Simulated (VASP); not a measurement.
# PbS (Cmcm) in VASP: further runs

The runs below take PbS through single point, with r2SCAN+D3(BJ), RPBE, BLYP+D3(BJ).

Program: VASP 6.6.1. These are calculated values, not measurements. Logs are shortened: lines on timing, memory, paths and dates and some standing lists are left out, and cuts for length are marked.

### 1 The cell of the first run

The structure is orthorhombic, space group Cmcm (No. 63). Conventional cell: a = 4.075 Å, b = 11.738 Å, c = 4.192 Å, α = 90.00°, β = 90.00°, γ = 90.00°. Pb (site symmetry m2m) has 5 S at 2.63 to 2.93 Å within 3.5 Å. S (site symmetry m2m) has 5 Pb at 2.63 to 2.93 Å within 3.5 Å.

### 2 Single point, r2SCAN+D3(BJ)

File POSCAR:

```
PbS
1.0
    2.0374927668     -5.8689911821      0.0000000000
    2.0374927668      5.8689911821      0.0000000000
    0.0000000000      0.0000000000      4.1919633476
Pb S
2 2
Direct
    0.1305633500      0.8694366500      0.2500000000
    0.8694366500      0.1305633500      0.7500000000
    0.3547970900      0.6452029100      0.2500000000
    0.6452029100      0.3547970900      0.7500000000
```

File INCAR.step1:

```
ALGO = Normal
EDIFF = 1E-4
ENCUT = 520
GGA = PE
ISMEAR = -1
LASPH = T
LCHARG = F
LREAL = F
LWAVE = T
NBANDS = 28
NELM = 80
PREC = Accurate
SIGMA = 0.05
```

File INCAR.step2:

```
ALGO = Normal
EDIFF = 1E-6
ENCUT = 520
ISIF = 2
ISMEAR = -1
ISTART = 1
IVDW = 12
LASPH = T
LCHARG = F
LMIXTAU = T
LREAL = F
LWAVE = F
METAGGA = R2SCAN
NBANDS = 28
NELM = 80
PREC = Accurate
SIGMA = 0.05
VDW_A1 = 0.49484001
VDW_A2 = 5.73083694
VDW_S6 = 1.0
VDW_S8 = 0.78981345
```

File KPOINTS:

```
k-points
0
Gamma
  7 7 6
```

Potentials or basis: VASP PAW PBE potentials, release 64 (Pb_d, S).

Launch:

```sh
$ cat potpaw_PBE.64/Pb_d/POTCAR potpaw_PBE.64/S/POTCAR > POTCAR
$ cp INCAR.step1 INCAR
$ mpirun -np 1 vasp_std > vasp.out
$ cp INCAR.step2 INCAR
$ mpirun -np 1 vasp_std > vasp.out
```

OUTCAR:

```text
EDIFF = 1E-6
   ENCUT = 520
   ISIF = 2
   ISMEAR = -1
   ISTART = 1
   IVDW = 12
   LASPH = T
   LREAL = F
   METAGGA = R2SCAN
   NELM = 80
   PREC = Accurate
 IVDW          = 12

 ion  position               nearest neighbor table
   1  0.131  0.869  0.250-   3 2.63   4 2.93   4 2.93   4 2.93   4 2.93   2 3.71   2 3.71   2 4.05
                             2 4.05   2 4.05   2 4.05
   2  0.869  0.131  0.750-   4 2.63   3 2.93   3 2.93   3 2.93   3 2.93   1 3.71   1 3.71   1 4.05
                             1 4.05   1 4.05   1 4.05
   3  0.355  0.645  0.250-   1 2.63   2 2.93   2 2.93   2 2.93   2 2.93
   4  0.645  0.355  0.750-   2 2.63   1 2.93   1 2.93   1 2.93   1 2.93

  LATTYP: Found a base centered orthorhombic cell.
 ALAT       =     4.0749855336
 B/A-ratio  =     2.8804966956
 C/A-ratio  =     1.0287063139

  Lattice vectors:

 A1 = (   2.0374927668,  -5.8689911821,   0.0000000000)
 A2 = (   2.0374927668,   5.8689911821,   0.0000000000)
 A3 = (   0.0000000000,   0.0000000000,   4.1919633476)

Analysis of symmetry for initial positions (statically):
=====================================================================
 Subroutine PRICEL returns:
 Original cell was already a primitive cell.

 Routine SETGRP: Setting up the symmetry group for a
 base centered orthorhombic supercell.

 Subroutine GETGRP returns: Found  8 space group operations
 (whereof  4 operations were pure point group operations)
 out of a pool of  8 trial point group operations.

The static configuration has the point symmetry C_2h.
 The point group associated with its full space group is D_2h.

Analysis of symmetry for dynamics (positions and initial velocities):
=====================================================================
 Subroutine PRICEL returns:
 Original cell was already a primitive cell.

 Routine SETGRP: Setting up the symmetry group for a
 base centered orthorhombic supercell.

 Subroutine GETGRP returns: Found  8 space group operations
 (whereof  4 operations were pure point group operations)
 out of a pool of  8 trial point group operations.

The dynamic configuration has the point symmetry C_2h.
 The point group associated with its full space group is D_2h.

 Subroutine INISYM returns: Found  8 space group operations
 (whereof  4 operations are pure point group operations),
 and found     1 'primitive' translations

[... 97 lines left out ...]
   NELM   =     80;   NELMIN=  2; NELMDL=  0     # of ELM steps
   EDIFF  = 0.1E-05   stopping-criterion for ELM
   LREAL  =      F    real-space projection
   EDIFFG = 0.1E-04   stopping-criterion for IOM
   NSW    =      0    number of steps for IOM
   IBRION =     -1    ionic relax: 0-MD 1-quasi-New 2-CG
   NFREE  =      0    steps in history (QN), initial steepest desc. (CG)
   ISIF   =      2    stress and relaxation
   ISYM   =      2    0-nonsym 1-usesym 2-fastsym
   POTIM  = 0.5000    time-step for ionic-motion
   TEBEG  =    0.0;   TEEND  =   0.0 temperature during run
   PSTRESS=    0.0 pullay stress
   NELECT =      40.0000    total number of electrons
   NUPDOWN=      -1.0000    fix difference up-down
   EMIN   =  10.00;   EMAX   =-10.00  energy-range for DOS
   EFERMI =   0.00;   METHOD = LEGACY
   ISMEAR =    -1;   SIGMA  =   0.05  broadening in eV -4-tet -1-fermi 0-gaus
   EFERMI_NEDOS =   21; number of points for ismear=-14 and -15
   IALGO  =     38    algorithm
   IMIX   =      4    mixing-type and parameters
     AMIX     =   0.40;   BMIX     =  1.00
     AMIX_MAG =   1.60;   BMIX_MAG =  1.00
  volume/ion in A,a.u.               =      25.06       169.14
  Fermi-wavevector in a.u.,A,eV,Ry     =   1.205200  2.277498 19.762561  1.452507
  Thomas-Fermi vector in A             =   2.340903
   LORBIT       =      0    0 simple, 1 ext, 2 COOP (PROOUT), +10 PAW based schemes
   METAGGA = R2SCAN    functional components
   LHFCALC =     F    Hartree Fock is set to
   AEXX    =    0.0000 exact exchange contribution
   IVDW    =    12    specifies the selected vdW correction
   LEPSILON=     F    determine dielectric tensor
   LRPA    =     F    only Hartree local field effects (RPA)
 non-spin polarized calculation
  energy-cutoff  :      520.00
  volume of cell :      100.26
 maximum number of plane-waves:      2732
 NGX is ok and might be reduce to    48

 number of electron      39.9999997 magnetization

 Free energy of the ion-electron system (eV)
  ---------------------------------------------------
  ext. energy  EPLUGINS =         0.00000000
  ---------------------------------------------------
  free energy    TOTEN  =      -131.05843936 eV

  energy without entropy =     -131.05843932  energy(sigma->0) =     -131.05843934

 E-fermi :   6.1946     XC(G=0): -10.4419

 val. band max:        5.4796185665   @ k =  -0.4286   0.4286   0.3333
 cond. band min:       6.8589256998   @ k =   0.4286   0.4286   0.0000
 fundamental gap:      1.3793071333
 Fermi energy:         6.1946108992

 k-point     1 :       0.0000    0.0000    0.0000
  band No.  band energies     occupation
      1     -11.5975      2.00000
      2     -11.4346      2.00000
      3     -11.4213      2.00000
      4     -11.4140      2.00000
      5     -11.3785      2.00000
      6     -11.3741      2.00000
[... 733 lines left out ...]
     27      13.5580      0.00000
     28      14.3299      0.00000

 [... further k-points ...]

------------------------ aborting loop because EDIFF is reached ----------------------------------------

 Edisp (eV)   -0.68350

 E8    (eV) :    -0.2420

  FORCE on cell =-STRESS in cart. coord.  units (eV):
  Direction    XX          YY          ZZ          XY          YZ          ZX
  --------------------------------------------------------------------------------------
  -------------------------------------------------------------------------------------
  Total       1.86026     1.63856     1.77289     0.00000     0.00000     0.00000
  in kB      29.72879    26.18585    28.33251     0.00000     0.00000     0.00000
  external pressure =       28.08 kB  Pullay stress =        0.00 kB

 VOLUME and BASIS-vectors are now :
 -----------------------------------------------------------------------------
  energy-cutoff  :      520.00
  volume of cell :      100.26
      direct lattice vectors                 reciprocal lattice vectors
     2.037492767 -5.868991182  0.000000000     0.245399644 -0.085193517  0.000000000
     2.037492767  5.868991182  0.000000000     0.245399644  0.085193517  0.000000000
     0.000000000  0.000000000  4.191963348     0.000000000  0.000000000  0.238551704

 POSITION                                       TOTAL-FORCE (eV/Angst)
 -----------------------------------------------------------------------------------
      2.03749      4.33644      1.04799         0.000000      0.413984      0.000000
      2.03749     -4.33644      3.14397         0.000000     -0.413984      0.000000
      2.03749      1.70439      1.04799         0.000000     -0.228125     -0.000000
      2.03749     -1.70439      3.14397         0.000000      0.228125     -0.000000
 -----------------------------------------------------------------------------------
    total drift:                               -0.000000     -0.000000      0.000000

  FREE ENERGIE OF THE ION-ELECTRON SYSTEM (eV)
  ---------------------------------------------------
  free  energy   TOTEN  =      -131.7419378328 eV

  energy  without entropy=     -131.7419377959  energy(sigma->0) =     -131.74193781
```

OUTCAR.step1:

```text
EDIFF = 1E-4
   ENCUT = 520
   GGA = PE
   ISMEAR = -1
   LASPH = T
[... 977 lines left out ...]
      2.03749      4.33644      1.04799         0.000000      0.474401      0.000000
      2.03749     -4.33644      3.14397         0.000000     -0.474401     -0.000000
      2.03749      1.70439      1.04799         0.000000     -0.361760      0.000000
      2.03749     -1.70439      3.14397         0.000000      0.361760      0.000000
 -----------------------------------------------------------------------------------
    total drift:                               -0.000000     -0.000000      0.000000

  FREE ENERGIE OF THE ION-ELECTRON SYSTEM (eV)
  ---------------------------------------------------
  free  energy   TOTEN  =       -17.2602481434 eV

  energy  without entropy=      -17.2602476954  energy(sigma->0) =      -17.26024792
```

Wall time 7.1 min (1 thread of AMD EPYC 9R45 (Zen 5), shared host); peak memory 0.35 GiB.

What came out:

- Free energy: -131.7419 eV
- Pressure: 2.8 GPa
- Largest force: 0.414 eV/Å
- Band gap on the k mesh: 1.38 eV (least direct gap 1.75 eV)
- Dispersion energy per atom: -0.171 eV

Forces on the atoms (eV/Å):
```
Pb   0.000  0.414  0.000
Pb   0.000 -0.414  0.000
S    0.000 -0.228  0.000
S    0.000  0.228  0.000
```

Levels at points of the mesh, in eV from the valence-band top:
| k point | band 17 | band 18 | band 19 | band 20 | band 21 | band 22 | band 23 | band 24 |
| --- | --- | --- | --- | --- | --- | --- | --- | --- |
| (0.00, 0.00, 0.00) | -2.79 | -1.98 | -1.80 | -0.62 | 4.96 | 5.26 | 5.41 | 6.29 |
| (0.00, 0.00, 0.50) | -1.38 | -1.38 | -0.08 | -0.08 | 2.13 | 2.13 | 3.05 | 3.05 |

Caveat: the PAW data sets were made with another functional, which shifts forces and pressure a little; spin-orbit coupling is left out, which moves the levels of the heavy elements. A k mesh can miss the band edges.

[end of part 1 of 2]
